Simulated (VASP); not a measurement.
# Se (R-3) in VASP: a series of runs

The runs below take Se through electric field gradients, with PBE.

Everything below comes from runs of VASP 6.6.1. Logs are shortened: lines on timing, memory, paths and dates and some standing lists are left out, and cuts for length are marked.

### Step 1. The cell of the first run

The structure is trigonal, space group R-3 (No. 148). The conventional cell has a = 11.400 Å, b = 11.400 Å, c = 4.444 Å, α = 90.00°, β = 90.00°, γ = 120.00°. Within 3.1 Å of Se (site symmetry 1) lie 2 Se at 2.36 Å.

### Step 2. Electric field gradients, PBE (27.78 Å³/atom)

File INCAR:

```
SYSTEM = Se
PREC     = Accurate       ! precision mode
ENCUT    = 520            ! plane-wave cutoff, eV
EDIFF    = 1E-8           ! SCF threshold, eV
ISMEAR   = -1             ! smearing method
SIGMA    = 0.01           ! smearing width, eV
LREAL    = .FALSE.        ! projectors in reciprocal space
LASPH    = .TRUE.         ! aspherical terms in the spheres
NELM     = 80             ! most SCF steps
ALGO     = Normal         ! electronic algorithm
ISIF     = 2              ! what is computed and relaxed
LWAVE    = .FALSE.        ! write WAVECAR
LCHARG   = .FALSE.        ! write CHGCAR
GGA      = PE             ! functional
LEFG     = .TRUE.       
NBANDS   = 27             ! bands
```

File KPOINTS:

```
regular mesh
0
G
  6 6 6
  0 0 0
```

File POSCAR:

```
Se
1.0
    5.6998737542      3.2908236463      1.4812347869
   -5.6998737542      3.2908236463      1.4812347869
    0.0000000000     -6.5816472927      1.4812347869
Se
6
Direct
    0.2806600000      0.1625100000      0.9181800000
    0.9181800000      0.2806600000      0.1625100000
    0.1625100000      0.9181800000      0.2806600000
    0.7193400000      0.8374900000      0.0818200000
    0.0818200000      0.7193400000      0.8374900000
    0.8374900000      0.0818200000      0.7193400000
```

Potentials or basis: VASP PAW PBE potentials, release 64 (Se).

On the command line:

```
$ cat potpaw_PBE.64/Se/POTCAR > POTCAR
$ mpirun -np 1 vasp_std > vasp.out
```

OUTCAR:

```text
SYSTEM = Se
   PREC = Accurate
   ENCUT = 520
   EDIFF = 1E-8
   ISMEAR = -1
   LREAL = .FALSE.
   LASPH = .TRUE.
   NELM = 80
   ISIF = 2
   GGA = PE

 ion  position               nearest neighbor table
   1  0.281  0.163  0.918-   5 2.36   6 2.36
   2  0.918  0.281  0.163-   4 2.36   6 2.36
   3  0.163  0.918  0.281-   4 2.36   5 2.36
   4  0.719  0.837  0.082-   2 2.36   3 2.36
   5  0.082  0.719  0.837-   1 2.36   3 2.36
   6  0.837  0.082  0.719-   1 2.36   2 2.36

  LATTYP: Found a trigonal (rhomboedric) cell.
 ALAT       =     6.7462684188
 COS(alpha) =    -0.4276877573

  Lattice vectors:

 A1 = (   5.6998737542,   3.2908236463,   1.4812347869)
 A2 = (  -5.6998737542,   3.2908236463,   1.4812347869)
 A3 = (   0.0000000000,  -6.5816472927,   1.4812347869)

Analysis of symmetry for initial positions (statically):
=====================================================================
 Subroutine PRICEL returns:
 Original cell was already a primitive cell.

 Routine SETGRP: Setting up the symmetry group for a
 trigonal (rhombohedral) supercell.

 Subroutine GETGRP returns: Found  6 space group operations
 (whereof  6 operations were pure point group operations)
 out of a pool of 12 trial point group operations.

The static configuration has the point symmetry S_6 .

Analysis of symmetry for dynamics (positions and initial velocities):
=====================================================================
 Subroutine PRICEL returns:
 Original cell was already a primitive cell.

 Routine SETGRP: Setting up the symmetry group for a
 trigonal (rhombohedral) supercell.

 Subroutine GETGRP returns: Found  6 space group operations
 (whereof  6 operations were pure point group operations)
 out of a pool of 12 trial point group operations.

The dynamic configuration has the point symmetry S_6 .

 Subroutine INISYM returns: Found  6 space group operations
 (whereof  6 operations are pure point group operations),
 and found     1 'primitive' translations

----------------------------------------------------------------------------------------

                                     Primitive cell

  volume of cell :     166.7036

  direct lattice vectors                    reciprocal lattice vectors
     5.699873754  3.290823646  1.481234787     0.087721241  0.050645882  0.225037473
    -5.699873754  3.290823646  1.481234787    -0.087721241  0.050645882  0.225037473
     0.000000000 -6.581647293  1.481234787     0.000000000 -0.101291764  0.225037473

  length of vectors
     6.746268419  6.746268419  6.746268419     0.246783074  0.246783074  0.246783074

  position of ions in fractional coordinates (direct lattice)
     0.280660000  0.162510000  0.918180000
     0.918180000  0.280660000  0.162510000
     0.162510000  0.918180000  0.280660000
     0.719340000  0.837490000  0.081820000
     0.081820000  0.719340000  0.837490000
     0.837490000  0.081820000  0.719340000

  ion indices of the primitive-cell ions
   primitive index   ion index
                 1           1
                 2           2
                 3           3
                 4           4
                 5           5
                 6           6

----------------------------------------------------------------------------------------

 KPOINTS: regular mesh

Automatic generation of k-mesh.
 Grid dimensions read from file:
 generate k-points for:    6    6    6

 Generating k-lattice:

  Cartesian coordinates                     Fractional coordinates (reciprocal lattice)
     0.014620207  0.008440980  0.037506245     0.166666667 -0.000000000  0.000000000
[... 51 lines left out ...]
   ISTART =      0    job   : 0-new  1-cont  2-samecut
   ICHARG =      2    charge: 1-file 2-atom 10-const
   ISPIN  =      1    spin polarized calculation?
   LNONCOLLINEAR =      F non collinear calculations
   LSORBIT =      F    spin-orbit coupling
   LASPH  =      T    aspherical Exc in radial PAW
   ENCUT  =  520.0 eV  38.22 Ry    6.18 a.u.  12.54 12.54 12.54*2*pi/ulx,y,z
   NELM   =     80;   NELMIN=  2; NELMDL= -5     # of ELM steps
   EDIFF  = 0.1E-07   stopping-criterion for ELM
   LREAL  =      F    real-space projection
   EDIFFG = 0.1E-06   stopping-criterion for IOM
   NSW    =      0    number of steps for IOM
   IBRION =     -1    ionic relax: 0-MD 1-quasi-New 2-CG
   NFREE  =      0    steps in history (QN), initial steepest desc. (CG)
   ISIF   =      2    stress and relaxation
   ISYM   =      2    0-nonsym 1-usesym 2-fastsym
   POTIM  = 0.5000    time-step for ionic-motion
   TEBEG  =    0.0;   TEEND  =   0.0 temperature during run
   PSTRESS=    0.0 pullay stress
   NELECT =      36.0000    total number of electrons
   NUPDOWN=      -1.0000    fix difference up-down
   EMIN   =  10.00;   EMAX   =-10.00  energy-range for DOS
   EFERMI =   0.00;   METHOD = LEGACY
   ISMEAR =    -1;   SIGMA  =   0.01  broadening in eV -4-tet -1-fermi 0-gaus
   EFERMI_NEDOS =   21; number of points for ismear=-14 and -15
   IALGO  =     38    algorithm
   IMIX   =      4    mixing-type and parameters
     AMIX     =   0.40;   BMIX     =  1.00
     AMIX_MAG =   1.60;   BMIX_MAG =  1.00
  volume/ion in A,a.u.               =      27.78       187.50
  Fermi-wavevector in a.u.,A,eV,Ry     =   0.982187  1.856064 13.125411  0.964690
  Thomas-Fermi vector in A             =   2.113250
   LORBIT       =      0    0 simple, 1 ext, 2 COOP (PROOUT), +10 PAW based schemes
   GGA     = PE    functional components
   LHFCALC =     F    Hartree Fock is set to
   AEXX    =    0.0000 exact exchange contribution
   IVDW    =     0    specifies the selected vdW correction
   LEPSILON=     F    determine dielectric tensor
   LRPA    =     F    only Hartree local field effects (RPA)
 non-spin polarized calculation
  energy-cutoff  :      520.00
  volume of cell :      166.70
 maximum number of plane-waves:      4541
   NGX = 25   NGY = 25   NGZ = 25

 number of electron      35.9999999 magnetization

 Free energy of the ion-electron system (eV)
  ---------------------------------------------------
  ext. energy  EPLUGINS =         0.00000000
  ---------------------------------------------------
  free energy    TOTEN  =       -20.72321638 eV

  energy without entropy =      -20.72321638  energy(sigma->0) =      -20.72321638

 E-fermi :   2.5324     XC(G=0):  -8.7518

 val. band max:        2.2791104026   @ k =   0.5000   0.5000   0.5000
 cond. band min:       3.4558207930   @ k =  -0.1667   0.1667   0.1667
 fundamental gap:      1.1767103904
 Fermi energy:         2.5323857795

 k-point     1 :       0.0000    0.0000    0.0000
  band No.  band energies     occupation
      1     -13.4376      2.00000
      2     -11.7395      2.00000
      3     -11.7395      2.00000
      4      -9.5198      2.00000
      5      -9.5198      2.00000
      6      -7.8641      2.00000
[... 709 lines left out ...]
     26       8.3701      0.00000
     27       8.9286      0.00000

 [... further k-points ...]

------------------------ aborting loop because EDIFF is reached ----------------------------------------

  FORCE on cell =-STRESS in cart. coord.  units (eV):
  Direction    XX          YY          ZZ          XY          YZ          ZX
  --------------------------------------------------------------------------------------
  -------------------------------------------------------------------------------------
  Total        2.3787017      2.3787017      2.2413915      0.0000004     -0.0000000     -0.0000000
  in kB       22.8615446     22.8615446     21.5418651      0.0000040     -0.0000000     -0.0000000
  external PRESSURE =      22.4216514 kB  Pullay stress =       0.0000000 kB

 VOLUME and BASIS-vectors are now :
 -----------------------------------------------------------------------------
  energy-cutoff  :      520.00
  volume of cell :      166.70
      direct lattice vectors                 reciprocal lattice vectors
     5.699873754  3.290823646  1.481234787     0.087721241  0.050645882  0.225037473
    -5.699873754  3.290823646  1.481234787    -0.087721241  0.050645882  0.225037473
     0.000000000 -6.581647293  1.481234787     0.000000000 -0.101291764  0.225037473

 POSITION                                       TOTAL-FORCE (eV/Angst)
 -----------------------------------------------------------------------------------
      0.67344     -4.58474      2.01648         0.150446      0.281240      0.227743
      3.63378      2.87559      2.01648        -0.318784     -0.010330      0.227743
     -4.30722      1.70916      2.01648         0.168338     -0.270910      0.227743
     -0.67344      4.58474      2.42723        -0.150446     -0.281240     -0.227743
     -3.63378     -2.87559      2.42723         0.318784      0.010330     -0.227743
      4.30722     -1.70916      2.42723        -0.168338      0.270910     -0.227743
 -----------------------------------------------------------------------------------
    total drift:                                0.000000     -0.000000     -0.000000

  FREE ENERGIE OF THE ION-ELECTRON SYSTEM (eV)
  ---------------------------------------------------
  free  energy   TOTEN  =       -20.7232163754 eV

  energy  without entropy=      -20.7232163754  energy(sigma->0) =      -20.72321638

 Electric field gradients (V/A^2)
---------------------------------------------------------------------
 ion       V_xx      V_yy      V_zz      V_xy      V_xz      V_yz
---------------------------------------------------------------------
   1     312.942  -104.673  -208.270  -133.879   143.226   353.856
   2    -116.212   324.481  -208.270  -113.893  -378.061   -52.891
   3     115.674    92.596  -208.270   247.772   234.835  -300.965
   4     312.942  -104.673  -208.270  -133.879   143.226   353.856
   5    -116.212   324.481  -208.270  -113.893  -378.061   -52.891
   6     115.674    92.596  -208.270   247.772   234.835  -300.965
---------------------------------------------------------------------

 Electric field gradients after diagonalization (V/A^2)
 (convention: |V_zz| > |V_xx| > |V_yy|)
----------------------------------------------------------------------
 ion       V_xx      V_yy      V_zz     asymmetry (V_yy - V_xx)/ V_zz
----------------------------------------------------------------------
   1     357.356   200.804  -558.160       0.280
   2     357.356   200.804  -558.160       0.280
   3     357.356   200.804  -558.160       0.280
   4     357.356   200.804  -558.160       0.280
   5     357.356   200.804  -558.160       0.280
   6     357.356   200.804  -558.160       0.280
----------------------------------------------------------------------

           NMR quadrupolar parameters

 Cq : quadrupolar parameter    Cq=e*Q*V_zz/h
 eta: asymmetry parameters     (V_yy - V_xx)/ V_zz
 Q  : nuclear electric quadrupole moment in mb (millibarn)
----------------------------------------------------------------------
 ion       Cq(MHz)       eta       Q (mb)
----------------------------------------------------------------------
   1      -1.350       0.280       1.000
   2      -1.350       0.280       1.000
   3      -1.350       0.280       1.000
   4      -1.350       0.280       1.000
   5      -1.350       0.280       1.000
   6      -1.350       0.280       1.000
----------------------------------------------------------------------
```

Wall time 2.9 min (1 thread of Intel Xeon 6975P-C (Granite Rapids), shared host); peak memory 0.4 GiB.

What came out:

```
Free energy                             : -20.7232 eV
Pressure                                : 2.2 GPa
Largest force                           : 0.392 eV/Å
Band gap on the k mesh                  : 1.18 eV (least direct gap 1.42 eV)
Largest electric field gradient by atom : Se -558.2 V/Å²
```

Forces in eV/Å, atoms in the order of the input:
```
Se   0.150  0.281  0.228
Se  -0.319 -0.010  0.228
Se   0.168 -0.271  0.228
Se  -0.150 -0.281 -0.228
Se   0.319  0.010 -0.228
Se  -0.168  0.271 -0.228
```

Levels at points of the mesh, in eV from the valence-band top:
```csv
k point,band 14,band 15,band 16,band 17,band 18,band 19,band 20,band 21,band 22,band 23
"(0.00, 0.00, 0.00)",-1.25,-0.79,-0.79,-0.68,-0.68,1.72,1.72,2.54,2.77,2.77
"(0.50, 0.00, 0.00)",-1.47,-1.29,-0.92,-0.37,-0.35,1.67,1.84,2.57,2.99,3.10
"(0.50, 0.50, 0.00)",-1.45,-1.40,-1.16,-0.90,-0.38,1.44,1.71,2.27,2.95,3.37
"(0.50, 0.50, 0.50)",-1.53,-1.53,-1.29,-1.29,0.00,1.42,1.42,1.87,3.52,4.18
```

Electric field gradients, principal values (V/Å²):
```
atom    least   middle  greatest (by size)
1 Se  200.804  357.356            -558.160
2 Se  200.804  357.356            -558.160
3 Se  200.804  357.356            -558.160
4 Se  200.804  357.356            -558.160
5 Se  200.804  357.356            -558.160
6 Se  200.804  357.356            -558.160
```

Caveat: this functional lacks dispersion, which holds the molecules together, so the pressure and a relaxed volume are unreliable; without QUAD_EFG the Cq values of the log hold for a quadrupole moment of 1 mb, not for the nuclei. A k mesh can miss the band edges.

(Part 1 of 2 ends here.)
